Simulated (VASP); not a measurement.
# Al2C3 (P4/mmm) in VASP: further runs

Al2C3 is run at these levels: PBE; tasks: single point.

All numbers are computed with VASP 6.6.1; they aren't measurements. Logs are shortened: lines on timing, memory, paths and dates and some standing lists are left out, and cuts for length are marked.

### 1 The cell of the first run

The structure is tetragonal, space group P4/mmm (No. 123). Conventional cell: a = 3.741 Å, b = 3.741 Å, c = 3.655 Å, α = 90.00°, β = 90.00°, γ = 90.00°. Al (site symmetry mmm) has 8 C at 2.19 to 2.62 Å and 4 Al at 2.65 Å within 2.9 Å. C (site symmetry 4mm) has 1 C at 1.37 Å within 1.8 Å. Within 3.4 Å of C (site symmetry 4/mmm) lie 8 Al at 2.62 Å and 8 C at 2.73 Å.

The cell was generated, and may not be a known phase.

### 2 Single point, PBE

Contents of INCAR:

```
PREC     = Accurate       # precision mode
ENCUT    = 600            # plane-wave cutoff, eV
EDIFF    = 1E-6           # SCF threshold, eV
ISMEAR   = 0              # smearing method
SIGMA    = 0.1            # smearing width, eV
LREAL    = False          # projectors in reciprocal space
LASPH    = True           # aspherical terms in the spheres
NELM     = 120            # most SCF steps
ALGO     = Normal         # electronic algorithm
ISIF     = 2              # what is computed and relaxed
LWAVE    = False          # write WAVECAR
LCHARG   = False          # write CHGCAR
GGA      = PE             # functional
NBANDS   = 17             # bands
GGA_COMPAT= False
```

Contents of KPOINTS:

```
regular mesh
0
Gamma
  4 4 4
```

Contents of POSCAR:

```
Al2C3
1.0
    3.7407985830      0.0000000000      0.0000000000
    0.0000000000      3.7407985830      0.0000000000
    0.0000000000      0.0000000000      3.6551057261
Al C
2 3
Direct
    0.0000000000      0.5000000000      0.5000000000
    0.5000000000      0.0000000000      0.5000000000
    0.5000000000      0.5000000000      0.1877894388
    0.5000000000      0.5000000000      0.8122105612
    0.0000000000      0.0000000000      0.0000000000
```

Potentials or basis: VASP PAW PBE potentials, release 64 (Al, C).

Launch:

```console
$ cat potpaw_PBE.64/Al/POTCAR potpaw_PBE.64/C/POTCAR > POTCAR
$ mpirun -np 1 vasp_std > vasp.out
```

OUTCAR:

```text
PREC = Accurate
   ENCUT = 600
   EDIFF = 1E-6
   ISMEAR = 0
   LREAL = False
   LASPH = True
   NELM = 120
   ISIF = 2
   GGA = PE

 ion  position               nearest neighbor table
   1  0.000  0.500  0.500-   3 2.19   4 2.19   3 2.19   4 2.19   5 2.62   5 2.62   5 2.62   5 2.62
                             2 2.65   2 2.65   2 2.65   2 2.65
   2  0.500  0.000  0.500-   3 2.19   4 2.19   3 2.19   4 2.19   5 2.62   5 2.62   5 2.62   5 2.62
                             1 2.65   1 2.65   1 2.65   1 2.65
   3  0.500  0.500  0.188-   4 1.37   2 2.19   1 2.19   2 2.19   1 2.19
   4  0.500  0.500  0.812-   3 1.37   2 2.19   1 2.19   2 2.19   1 2.19
   5  0.000  0.000  0.000-   1 2.62   2 2.62   1 2.62   2 2.62   1 2.62   1 2.62   2 2.62   2 2.62

  LATTYP: Found a simple tetragonal cell.
 ALAT       =     3.7407985830
 C/A-ratio  =     0.9770923628

  Lattice vectors:

 A1 = (   3.7407985830,   0.0000000000,   0.0000000000)
 A2 = (   0.0000000000,   3.7407985830,   0.0000000000)
 A3 = (   0.0000000000,   0.0000000000,   3.6551057261)

Analysis of symmetry for initial positions (statically):
=====================================================================
 Subroutine PRICEL returns:
 Original cell was already a primitive cell.

 Routine SETGRP: Setting up the symmetry group for a
 simple tetragonal supercell.

 Subroutine GETGRP returns: Found 16 space group operations
 (whereof 16 operations were pure point group operations)
 out of a pool of 16 trial point group operations.

The static configuration has the point symmetry D_4h.

Analysis of symmetry for dynamics (positions and initial velocities):
=====================================================================
 Subroutine PRICEL returns:
 Original cell was already a primitive cell.

 Routine SETGRP: Setting up the symmetry group for a
 simple tetragonal supercell.

 Subroutine GETGRP returns: Found 16 space group operations
 (whereof 16 operations were pure point group operations)
 out of a pool of 16 trial point group operations.

The dynamic configuration has the point symmetry D_4h.

 Subroutine INISYM returns: Found 16 space group operations
 (whereof 16 operations are pure point group operations),
 and found     1 'primitive' translations

----------------------------------------------------------------------------------------

                                     Primitive cell

  volume of cell :      51.1480

  direct lattice vectors                    reciprocal lattice vectors
     3.740798583  0.000000000  0.000000000     0.267322599  0.000000000  0.000000000
     0.000000000  3.740798583  0.000000000     0.000000000  0.267322599  0.000000000
     0.000000000  0.000000000  3.655105726     0.000000000  0.000000000  0.273589897

  length of vectors
     3.740798583  3.740798583  3.655105726     0.267322599  0.267322599  0.273589897

  position of ions in fractional coordinates (direct lattice)
     0.000000000  0.500000000  0.500000000
     0.500000000  0.000000000  0.500000000
     0.500000000  0.500000000  0.187789439
     0.500000000  0.500000000  0.812210561
     0.000000000  0.000000000  0.000000000

  ion indices of the primitive-cell ions
   primitive index   ion index
                 1           1
                 2           2
                 3           3
                 4           4
                 5           5

----------------------------------------------------------------------------------------

 KPOINTS: regular mesh

Automatic generation of k-mesh.
 Grid dimensions read from file:
 generate k-points for:    4    4    4

 Generating k-lattice:

  Cartesian coordinates                     Fractional coordinates (reciprocal lattice)
     0.066830650  0.000000000  0.000000000     0.250000000  0.000000000  0.000000000
     0.000000000  0.066830650  0.000000000     0.000000000  0.250000000  0.000000000
     0.000000000  0.000000000  0.068397474     0.000000000  0.000000000  0.250000000

  Length of vectors
     0.066830650  0.066830650  0.068397474

  Shift w.r.t. Gamma in fractional coordinates (k-lattice)
     0.000000000  0.000000000  0.000000000

 Subroutine IBZKPT returns following result:
 ===========================================

 Found     18 irreducible k-points:

 Following reciprocal coordinates:
            Coordinates               Weight
  0.000000  0.000000  0.000000      1.000000
  0.250000  0.000000  0.000000      4.000000
  0.500000  0.000000  0.000000      2.000000
  0.250000  0.250000  0.000000      4.000000
  0.500000  0.250000  0.000000      4.000000
  0.500000  0.500000  0.000000      1.000000
[... 10 lines left out ...]
  0.500000  0.250000  0.500000      4.000000
  0.500000  0.500000  0.500000      1.000000
   k-points           NKPTS =     18   k-points in BZ     NKDIM =     18   number of bands    NBANDS=     17
   number of dos      NEDOS =    301   number of ions     NIONS =      5
   total plane-waves  NPLWV =  27000
   dimension x,y,z NGX =    30 NGY =   30 NGZ =   30
   dimension x,y,z NGXF=    60 NGYF=   60 NGZF=   60
   ions per type =               2   3
   NGX,Y,Z   is equivalent  to a cutoff of  13.33, 13.33, 13.64 a.u.
   NGXF,Y,Z  is equivalent  to a cutoff of  26.66, 26.66, 27.29 a.u.
 SYSTEM =  unknown system
   PREC   = accura    normal or accurate (medium, high low for compatibility)
   ISTART =      0    job   : 0-new  1-cont  2-samecut
   ICHARG =      2    charge: 1-file 2-atom 10-const
   ISPIN  =      1    spin polarized calculation?
   LNONCOLLINEAR =      F non collinear calculations
   LSORBIT =      F    spin-orbit coupling
   LASPH  =      T    aspherical Exc in radial PAW
   ENCUT  =  600.0 eV  44.10 Ry    6.64 a.u.   7.47  7.47  7.30*2*pi/ulx,y,z
   NELM   =    120;   NELMIN=  2; NELMDL= -5     # of ELM steps
   EDIFF  = 0.1E-05   stopping-criterion for ELM
   LREAL  =      F    real-space projection
[... 7 lines left out ...]
   TEBEG  =    0.0;   TEEND  =   0.0 temperature during run
   PSTRESS=    0.0 pullay stress
   NELECT =      18.0000    total number of electrons
   NUPDOWN=      -1.0000    fix difference up-down
   EMIN   =  10.00;   EMAX   =-10.00  energy-range for DOS
   EFERMI =   0.00;   METHOD = LEGACY
   ISMEAR =     0;   SIGMA  =   0.10  broadening in eV -4-tet -1-fermi 0-gaus
   EFERMI_NEDOS =   21; number of points for ismear=-14 and -15
   IALGO  =     38    algorithm
   IMIX   =      4    mixing-type and parameters
     AMIX     =   0.40;   BMIX     =  1.00
     AMIX_MAG =   1.60;   BMIX_MAG =  1.00
  volume/ion in A,a.u.               =      10.23        69.03
  Fermi-wavevector in a.u.,A,eV,Ry     =   1.155818  2.184179 18.176232  1.335915
  Thomas-Fermi vector in A             =   2.292443
   LORBIT       =      0    0 simple, 1 ext, 2 COOP (PROOUT), +10 PAW based schemes
   GGA     = PE    functional components
   LHFCALC =     F    Hartree Fock is set to
   AEXX    =    0.0000 exact exchange contribution
   IVDW    =     0    specifies the selected vdW correction
   LEPSILON=     F    determine dielectric tensor
   LRPA    =     F    only Hartree local field effects (RPA)
 non-spin polarized calculation
 Gauss-broadening in eV      SIGMA  =   0.10
  energy-cutoff  :      600.00
  volume of cell :       51.15
 maximum number of plane-waves:      1727
 NGX is ok and might be reduce to    30

 number of electron      18.0000001 magnetization

 Free energy of the ion-electron system (eV)
  ---------------------------------------------------
  ext. energy  EPLUGINS =         0.00000000
  ---------------------------------------------------
  free energy    TOTEN  =       -27.28218583 eV

  energy without entropy =      -27.28003368  energy(sigma->0) =      -27.28110976

 E-fermi :   8.0002     XC(G=0): -11.2817

 val. band max:        7.8631124561   @ k =   0.2500   0.0000   0.2500
 cond. band min:       8.1108071374   @ k =   0.5000   0.0000   0.5000
 fundamental gap:      0.2476946813
 Fermi energy:         8.0002206735

 k-point     1 :       0.0000    0.0000    0.0000
  band No.  band energies     occupation
      1      -8.2387      2.00000
      2      -1.8462      2.00000
      3       0.2301      2.00000
      4       1.6202      2.00000
      5       1.8959      2.00000
      6       1.8959      2.00000
[... 9 lines left out ...]
     16      15.2722      0.00000
     17      15.2896      0.00000

 k-point     2 :       0.2500    0.0000    0.0000
  band No.  band energies     occupation
      1      -7.8949      2.00000
      2      -2.7628      2.00000
      3       0.0465      2.00000
      4       1.9548      2.00000
      5       2.2771      2.00000
      6       2.5066      2.00000
[... 9 lines left out ...]
     16      16.0143      0.00000
     17      16.6193      0.00000

 k-point     3 :       0.5000    0.0000    0.0000
  band No.  band energies     occupation
      1      -7.4331      2.00000
      2      -3.7601      2.00000
      3       0.0665      2.00000
      4       2.4305      2.00000
      5       2.8250      2.00000
      6       3.3233      2.00000
[... 9 lines left out ...]
     16      15.7594      0.00000
     17      15.8334      0.00000

 k-point     4 :       0.2500    0.2500    0.0000
  band No.  band energies     occupation
      1      -7.5929      2.00000
      2      -2.8505      2.00000
      3       0.2162      2.00000
      4       0.4291      2.00000
      5       2.2421      2.00000
      6       2.9879      2.00000
[... 9 lines left out ...]
     16      15.9020      0.00000
     17      17.9201      0.00000
[... 223 lines left out ...]
      1      -6.4739      2.00000
      2      -3.8161      2.00000
      3      -1.7207      2.00000
      4       1.6173      2.00000
      5       2.3284      2.00000
      6       3.7781      2.00000
[... 9 lines left out ...]
     16      16.5490      0.00000
     17      17.3796      0.00000

 k-point    17 :       0.5000    0.2500    0.5000
  band No.  band energies     occupation
      1      -6.2251      2.00000
      2      -3.3145      2.00000
      3      -1.9567      2.00000
      4       0.8342      2.00000
      5       2.4720      2.00000
      6       2.9367      2.00000
[... 9 lines left out ...]
     16      17.4771      0.00000
     17      18.4510      0.00000

 k-point    18 :       0.5000    0.5000    0.5000
  band No.  band energies     occupation
      1      -6.0630      2.00000
      2      -2.9434      2.00000
      3      -1.3364      2.00000
      4       1.4845      2.00000
      5       1.4845      2.00000
      6       2.4960      2.00000
[... 9 lines left out ...]
     16      18.7850      0.00000
     17      18.7850      0.00000

------------------------ aborting loop because EDIFF is reached ----------------------------------------

  FORCE on cell =-STRESS in cart. coord.  units (eV):
  Direction    XX          YY          ZZ          XY          YZ          ZX
  --------------------------------------------------------------------------------------
  -------------------------------------------------------------------------------------
  Total       -0.0525093     -0.0525093      0.0360493      0.0000000     -0.0000000      0.0000000
  in kB       -1.6448181     -1.6448181      1.1292202      0.0000000     -0.0000000      0.0000000
  external PRESSURE =      -0.7201387 kB  Pullay stress =       0.0000000 kB

 VOLUME and BASIS-vectors are now :
 -----------------------------------------------------------------------------
  energy-cutoff  :      600.00
  volume of cell :       51.15
      direct lattice vectors                 reciprocal lattice vectors
     3.740798583  0.000000000  0.000000000     0.267322599  0.000000000  0.000000000
     0.000000000  3.740798583  0.000000000     0.000000000  0.267322599  0.000000000
     0.000000000  0.000000000  3.655105726     0.000000000  0.000000000  0.273589897

 POSITION                                       TOTAL-FORCE (eV/Angst)
 -----------------------------------------------------------------------------------
      0.00000      1.87040      1.82755         0.000000      0.000000      0.000000
      1.87040      0.00000      1.82755         0.000000      0.000000      0.000000
      1.87040      1.87040      0.68639         0.000000      0.000000      0.066121
      1.87040      1.87040      2.96872         0.000000      0.000000     -0.066121
      0.00000      0.00000      0.00000         0.000000      0.000000      0.000000
 -----------------------------------------------------------------------------------
    total drift:                                0.000000      0.000000     -0.000000

  FREE ENERGIE OF THE ION-ELECTRON SYSTEM (eV)
  ---------------------------------------------------
  free  energy   TOTEN  =       -27.2821858315 eV

  energy  without entropy=      -27.2800336815  energy(sigma->0) =      -27.28110976
```

Wall time 12 s (1 thread of Intel Xeon 8481C, shared host); peak memory 0.16 GiB.

What came out:

```yaml
Free_energy: -27.2822 eV
Pressure: -0.1 GPa
Largest_force: 0.066 eV/Å
Band_gap_on_the_k_mesh: zero (bands 9 and 10 overlap by 0.82 eV)
```

Forces on the atoms (eV/Å):
```
Al   0.000  0.000  0.000
Al   0.000  0.000  0.000
C    0.000  0.000  0.066
C    0.000  0.000 -0.066
C    0.000  0.000  0.000
```

Stress tensor (GPa, compression positive):
```
-0.16  0.00  0.00
 0.00 -0.16  0.00
 0.00  0.00  0.11
```

Caveat: the k points lie up to 0.43 Å⁻¹ apart, too coarse for converged energies and pressures of a metal.

(Continued in part 2 of 2.)

The gap in the log of VASP goes by the Fermi energy; the results here count the filled bands.